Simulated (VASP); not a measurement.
# Zr2NbTe4 (P6mm) in VASP: single point with PBE

Aim: the single point of Zr2NbTe4 with PBE.

Everything below comes from runs of VASP 6.6.1. Logs are shortened: lines on timing, memory, paths and dates and some standing lists are left out, and cuts for length are marked.

## (1) The cell of the first run

Symmetry: P6mm, No. 183, hexagonal system. Conventional cell: a = 6.520 Å, b = 6.520 Å, c = 5.191 Å, α = 90.00°, β = 90.00°, γ = 120.00°. Zr (site symmetry 3m) has 9 Te at 2.82 to 3.95 Å and 3 Zr at 3.76 Å and 3 Nb at 4.01 Å within 4.1 Å. Nb (site symmetry 6mm) has 8 Te at 2.59 to 3.34 Å within 3.4 Å. Te (site symmetry 2mm) has 4 Zr at 2.82 to 3.62 Å and 6 Te at 3.26 to 3.77 Å and 2 Nb at 3.34 Å within 3.8 Å. Te (site symmetry 6mm) has 2 Nb at 2.59 to 2.60 Å within 3.4 Å.

The cell was generated, and may not be a known phase.

## (2) Single point, PBE

INCAR reads:

```
SYSTEM = Zr2NbTe4
PREC     = Accurate       ! precision mode
ENCUT    = 500            ! plane-wave cutoff, eV
EDIFF    = 1E-6           ! SCF threshold, eV
ISMEAR   = 0              ! smearing method
SIGMA    = 0.2            ! smearing width, eV
LREAL    = .FALSE.        ! projectors in reciprocal space
LASPH    = .TRUE.         ! aspherical terms in the spheres
NELM     = 120            ! most SCF steps
ALGO     = Normal         ! electronic algorithm
ISIF     = 2              ! what is computed and relaxed
LWAVE    = .FALSE.        ! write WAVECAR
LCHARG   = .TRUE.         ! write CHGCAR
GGA      = PE             ! functional
LELF     = .TRUE.         ! ELF
LVHAR    = .TRUE.       
NBANDS   = 40             ! bands
GGA_COMPAT= .FALSE.
```

KPOINTS reads:

```
regular mesh
0
G
  3 3 3
  0 0 0
```

POSCAR reads:

```
Zr2NbTe4
1.0
    6.5197078738      0.0000000030      0.0000000000
   -3.2598539395      5.6462326425      0.0000000000
    0.0000000000      0.0000000000      5.1906163390
Zr Nb Te
2 1 4
Direct
    0.3333333333      0.6666666667      0.1339044417
    0.6666666667      0.3333333333      0.1339044417
    0.0000000000      0.0000000000      0.4012586308
    0.5000000000      0.0000000000      0.5373299379
    0.0000000000      0.5000000000      0.5373299379
    0.5000000000      0.5000000000      0.5373299379
    0.0000000000      0.0000000000      0.9028756021
```

Potentials or basis: VASP PAW PBE potentials, release 64 (Zr_sv, Nb_sv, Te).

Command:

```
cat potpaw_PBE.64/Zr_sv/POTCAR potpaw_PBE.64/Nb_sv/POTCAR potpaw_PBE.64/Te/POTCAR > POTCAR
mpirun -np 1 vasp_std > vasp.out
```

OUTCAR:

```text
SYSTEM = Zr2NbTe4
   PREC = Accurate
   ENCUT = 500
   EDIFF = 1E-6
   ISMEAR = 0
   LREAL = .FALSE.
   LASPH = .TRUE.
   NELM = 120
   ISIF = 2
   GGA = PE

 ion  position               nearest neighbor table
   1  0.333  0.667  0.134-   5 2.82   4 2.82   6 2.82   5 3.62   4 3.62   6 3.62   2 3.76   2 3.76
                             2 3.76
   2  0.667  0.333  0.134-   5 2.82   4 2.82   6 2.82   5 3.62   4 3.62   6 3.62   1 3.76   1 3.76
                             1 3.76
   3  0.000  0.000  0.401-   7 2.59   7 2.60   4 3.34   4 3.34   6 3.34   6 3.34   5 3.34   5 3.34

   4  0.500  0.000  0.537-   1 2.82   2 2.82   5 3.26   5 3.26   6 3.26   6 3.26   3 3.34   3 3.34
                             1 3.62   2 3.62
   5  0.000  0.500  0.537-   1 2.82   2 2.82   6 3.26   6 3.26   4 3.26   4 3.26   3 3.34   3 3.34
                             1 3.62   2 3.62
   6  0.500  0.500  0.537-   1 2.82   2 2.82   5 3.26   5 3.26   4 3.26   4 3.26   3 3.34   3 3.34
                             1 3.62   2 3.62
   7  0.000  0.000  0.903-   3 2.59   3 2.60

  LATTYP: Found a hexagonal cell.
 ALAT       =     6.5197078738
 C/A-ratio  =     0.7961424713

  Lattice vectors:

 A1 = (   6.5197078738,   0.0000000030,   0.0000000000)
 A2 = (  -3.2598539395,   5.6462326425,   0.0000000000)
 A3 = (   0.0000000000,   0.0000000000,   5.1906163390)

Analysis of symmetry for initial positions (statically):
=====================================================================
 Subroutine PRICEL returns:
 Original cell was already a primitive cell.

 Routine SETGRP: Setting up the symmetry group for a
 hexagonal supercell.

 Subroutine GETGRP returns: Found 12 space group operations
 (whereof 12 operations were pure point group operations)
 out of a pool of 24 trial point group operations.

The static configuration has the point symmetry C_6v.

Analysis of symmetry for dynamics (positions and initial velocities):
=====================================================================
 Subroutine PRICEL returns:
 Original cell was already a primitive cell.

 Routine SETGRP: Setting up the symmetry group for a
 hexagonal supercell.

 Subroutine GETGRP returns: Found 12 space group operations
 (whereof 12 operations were pure point group operations)
 out of a pool of 24 trial point group operations.

The dynamic configuration has the point symmetry C_6v.

 Subroutine INISYM returns: Found 12 space group operations
 (whereof 12 operations are pure point group operations),
 and found     1 'primitive' translations

----------------------------------------------------------------------------------------

                                     Primitive cell

  volume of cell :     191.0759

  direct lattice vectors                    reciprocal lattice vectors
     6.519707874  0.000000003  0.000000000     0.153381105  0.088554623  0.000000000
    -3.259853940  5.646232643  0.000000000    -0.000000000  0.177109245  0.000000000
     0.000000000  0.000000000  5.190616339     0.000000000  0.000000000  0.192655349

  length of vectors
     6.519707874  6.519707874  5.190616339     0.177109245  0.177109245  0.192655349

  position of ions in fractional coordinates (direct lattice)
     0.333333333  0.666666667  0.133904442
     0.666666667  0.333333333  0.133904442
     0.000000000  0.000000000  0.401258631
     0.500000000  1.000000000  0.537329938
     0.000000000  0.500000000  0.537329938
     0.500000000  0.500000000  0.537329938
     0.000000000  0.000000000  0.902875602

  ion indices of the primitive-cell ions
   primitive index   ion index
                 1           1
                 2           2
                 3           3
                 4           4
                 5           5
                 6           6
                 7           7

----------------------------------------------------------------------------------------

 KPOINTS: regular mesh

Automatic generation of k-mesh.
 Grid dimensions read from file:
 generate k-points for:    3    3    3

 Generating k-lattice:

  Cartesian coordinates                     Fractional coordinates (reciprocal lattice)
     0.051127035  0.029518208  0.000000000     0.333333333  0.000000000  0.000000000
    -0.000000000  0.059036415  0.000000000    -0.000000000  0.333333333  0.000000000
     0.000000000  0.000000000  0.064218450     0.000000000  0.000000000  0.333333333

  Length of vectors
     0.059036415  0.059036415  0.064218450

  Shift w.r.t. Gamma in fractional coordinates (k-lattice)
     0.000000000  0.000000000  0.000000000

 Subroutine IBZKPT returns following result:
 ===========================================

 Found      6 irreducible k-points:

 Following reciprocal coordinates:
            Coordinates               Weight
  0.000000  0.000000  0.000000      1.000000
  0.333333 -0.000000  0.000000      6.000000
  0.333333  0.333333  0.000000      2.000000
  0.000000  0.000000  0.333333      2.000000
  0.333333 -0.000000  0.333333     12.000000
  0.333333  0.333333  0.333333      4.000000
   k-points           NKPTS =      6   k-points in BZ     NKDIM =      6   number of bands    NBANDS=     40
   number of dos      NEDOS =    301   number of ions     NIONS =      7
   total plane-waves  NPLWV =  92160
   dimension x,y,z NGX =    48 NGY =   48 NGZ =   40
   dimension x,y,z NGXF=    96 NGYF=   96 NGZF=   80
   ions per type =               2   1   4
   NGX,Y,Z   is equivalent  to a cutoff of  12.24, 12.24, 12.81 a.u.
   NGXF,Y,Z  is equivalent  to a cutoff of  24.48, 24.48, 25.62 a.u.
 SYSTEM =  Zr2NbTe4
   PREC   = accura    normal or accurate (medium, high low for compatibility)
   ISTART =      0    job   : 0-new  1-cont  2-samecut
   ICHARG =      2    charge: 1-file 2-atom 10-const
   ISPIN  =      1    spin polarized calculation?
   LNONCOLLINEAR =      F non collinear calculations
   LSORBIT =      F    spin-orbit coupling
   LASPH  =      T    aspherical Exc in radial PAW
   ENCUT  =  500.0 eV  36.75 Ry    6.06 a.u.  11.89 11.89  9.46*2*pi/ulx,y,z
   NELM   =    120;   NELMIN=  2; NELMDL= -5     # of ELM steps
   EDIFF  = 0.1E-05   stopping-criterion for ELM
   LREAL  =      F    real-space projection
   EDIFFG = 0.1E-04   stopping-criterion for IOM
   NSW    =      0    number of steps for IOM
   IBRION =     -1    ionic relax: 0-MD 1-quasi-New 2-CG
   NFREE  =      0    steps in history (QN), initial steepest desc. (CG)
   ISIF   =      2    stress and relaxation
   ISYM   =      2    0-nonsym 1-usesym 2-fastsym
   POTIM  = 0.5000    time-step for ionic-motion
   TEBEG  =    0.0;   TEEND  =   0.0 temperature during run
   PSTRESS=    0.0 pullay stress
   NELECT =      61.0000    total number of electrons
   NUPDOWN=      -1.0000    fix difference up-down
   EMIN   =  10.00;   EMAX   =-10.00  energy-range for DOS
   EFERMI =   0.00;   METHOD = LEGACY
   ISMEAR =     0;   SIGMA  =   0.20  broadening in eV -4-tet -1-fermi 0-gaus
   EFERMI_NEDOS =   21; number of points for ismear=-14 and -15
   IALGO  =     38    algorithm
   IMIX   =      4    mixing-type and parameters
     AMIX     =   0.40;   BMIX     =  1.00
     AMIX_MAG =   1.60;   BMIX_MAG =  1.00
  volume/ion in A,a.u.               =      27.30       184.21
  Fermi-wavevector in a.u.,A,eV,Ry     =   1.118878  2.114373 17.032978  1.251889
  Thomas-Fermi vector in A             =   2.255513
   LORBIT       =      0    0 simple, 1 ext, 2 COOP (PROOUT), +10 PAW based schemes
   GGA     = PE    functional components
   LHFCALC =     F    Hartree Fock is set to
   AEXX    =    0.0000 exact exchange contribution
   IVDW    =     0    specifies the selected vdW correction
   LEPSILON=     F    determine dielectric tensor
   LRPA    =     F    only Hartree local field effects (RPA)
 non-spin polarized calculation
 Gauss-broadening in eV      SIGMA  =   0.20
  energy-cutoff  :      500.00
  volume of cell :      191.08
 maximum number of plane-waves:      4863
 NGX is ok and might be reduce to    48

 number of electron      60.9999996 magnetization

 Free energy of the ion-electron system (eV)
  ---------------------------------------------------
  ext. energy  EPLUGINS =         0.00000000
  ---------------------------------------------------
  free energy    TOTEN  =       -38.81439173 eV

  energy without entropy =      -38.66577670  energy(sigma->0) =      -38.74008422

 E-fermi :   8.4782     XC(G=0): -10.1605

 val. band max:        8.4395337658   @ k =   0.3333   0.3333   0.3333
 cond. band min:       8.5079996343   @ k =   0.3333   0.3333   0.0000
 fundamental gap:      0.0684658685
 Fermi energy:         8.4782345593

 k-point     1 :       0.0000    0.0000    0.0000
  band No.  band energies     occupation
      1     -46.9885      2.00000
      2     -41.3159      2.00000
      3     -41.3065      2.00000
      4     -23.1636      2.00000
      5     -23.0555      2.00000
      6     -23.0555      2.00000
[... 32 lines left out ...]
     39      10.0393      0.00000
     40      10.6480      0.00000

 k-point     2 :       0.3333   -0.0000    0.0000
  band No.  band energies     occupation
      1     -46.9885      2.00000
      2     -41.3139      2.00000
      3     -41.3085      2.00000
      4     -23.1636      2.00000
      5     -23.0556      2.00000
      6     -23.0555      2.00000
[... 32 lines left out ...]
     39      10.0688      0.00000
     40      10.3905      0.00000

 k-point     3 :       0.3333    0.3333    0.0000
  band No.  band energies     occupation
      1     -46.9885      2.00000
      2     -41.3112      2.00000
      3     -41.3112      2.00000
      4     -23.1636      2.00000
      5     -23.0556      2.00000
      6     -23.0556      2.00000
[... 32 lines left out ...]
     39      10.1918      0.00000
     40      10.1919      0.00000

 k-point     4 :       0.0000    0.0000    0.3333
  band No.  band energies     occupation
      1     -46.9891      2.00000
      2     -41.3159      2.00000
      3     -41.3065      2.00000
      4     -23.1595      2.00000
      5     -23.0548      2.00000
      6     -23.0548      2.00000
[... 32 lines left out ...]
     39      10.1894      0.00000
     40      10.6457      0.00000

 k-point     5 :       0.3333   -0.0000    0.3333
  band No.  band energies     occupation
      1     -46.9891      2.00000
      2     -41.3139      2.00000
      3     -41.3085      2.00000
      4     -23.1595      2.00000
      5     -23.0548      2.00000
      6     -23.0548      2.00000
[... 32 lines left out ...]
     39      10.1993      0.00000
     40      10.5577      0.00000

 k-point     6 :       0.3333    0.3333    0.3333
  band No.  band energies     occupation
      1     -46.9891      2.00000
      2     -41.3112      2.00000
      3     -41.3112      2.00000
      4     -23.1595      2.00000
      5     -23.0548      2.00000
      6     -23.0548      2.00000
[... 32 lines left out ...]
     39      10.0594      0.00000
     40      10.5742      0.00000

------------------------ aborting loop because EDIFF is reached ----------------------------------------

  FORCE on cell =-STRESS in cart. coord.  units (eV):
  Direction    XX          YY          ZZ          XY          YZ          ZX
  --------------------------------------------------------------------------------------
  -------------------------------------------------------------------------------------
  Total       -0.1925993     -0.1925993     -0.1416620      0.0000000     -0.0000000      0.0000000
  in kB       -1.6149513     -1.6149513     -1.1878403      0.0000000     -0.0000000      0.0000000
  external PRESSURE =      -1.4725810 kB  Pullay stress =       0.0000000 kB

 VOLUME and BASIS-vectors are now :
 -----------------------------------------------------------------------------
  energy-cutoff  :      500.00
  volume of cell :      191.08
      direct lattice vectors                 reciprocal lattice vectors
     6.519707874  0.000000003  0.000000000     0.153381105  0.088554623  0.000000000
    -3.259853940  5.646232643  0.000000000    -0.000000000  0.177109245  0.000000000
     0.000000000  0.000000000  5.190616339     0.000000000  0.000000000  0.192655349

 POSITION                                       TOTAL-FORCE (eV/Angst)
 -----------------------------------------------------------------------------------
     -0.00000      3.76416      0.69505        -0.000000     -0.000000      0.008538
      3.25985      1.88208      0.69505         0.000000      0.000000      0.008538
      0.00000      0.00000      2.08278         0.000000     -0.000000      0.002697
      3.25985      0.00000      2.78907        -0.000000     -0.000000     -0.002686
     -1.62993      2.82312      2.78907         0.000000     -0.000000     -0.002686
      1.62993      2.82312      2.78907        -0.000000      0.000000     -0.002686
      0.00000      0.00000      4.68648        -0.000000     -0.000000     -0.011715
 -----------------------------------------------------------------------------------
    total drift:                                0.000000      0.000000      0.000585

  FREE ENERGIE OF THE ION-ELECTRON SYSTEM (eV)
  ---------------------------------------------------
  free  energy   TOTEN  =       -38.8143917329 eV

  energy  without entropy=      -38.6657767008  energy(sigma->0) =      -38.74008422
```

It took 1.9 min on 1 thread of Intel Xeon (Emerald Rapids), shared host; peak memory 0.31 GiB.

What came out:

| Item | Value |
| --- | --- |
| Free energy | -38.8144 eV |
| Pressure | -0.1 GPa |
| Largest force | 0.012 eV/Å |
| Band gap on the k mesh | zero (an odd number of electrons rules out a gap without spin polarisation) |

Forces on the atoms (eV/Å):
```
Zr   0.000  0.000  0.009
Zr   0.000  0.000  0.009
Nb   0.000  0.000  0.003
Te   0.000  0.000 -0.003
Te   0.000  0.000 -0.003
Te   0.000  0.000 -0.003
Te   0.000  0.000 -0.012
```

Caveat: the k points lie up to 0.40 Å⁻¹ apart, too coarse for converged energies and pressures of a metal; spin-orbit coupling is left out, which moves the levels of the heavy elements; an odd number of electrons without spin polarisation forces a metal; a magnetic or distorted state may lie lower.

The gap in the log of VASP goes by the Fermi energy; the results here count the filled bands.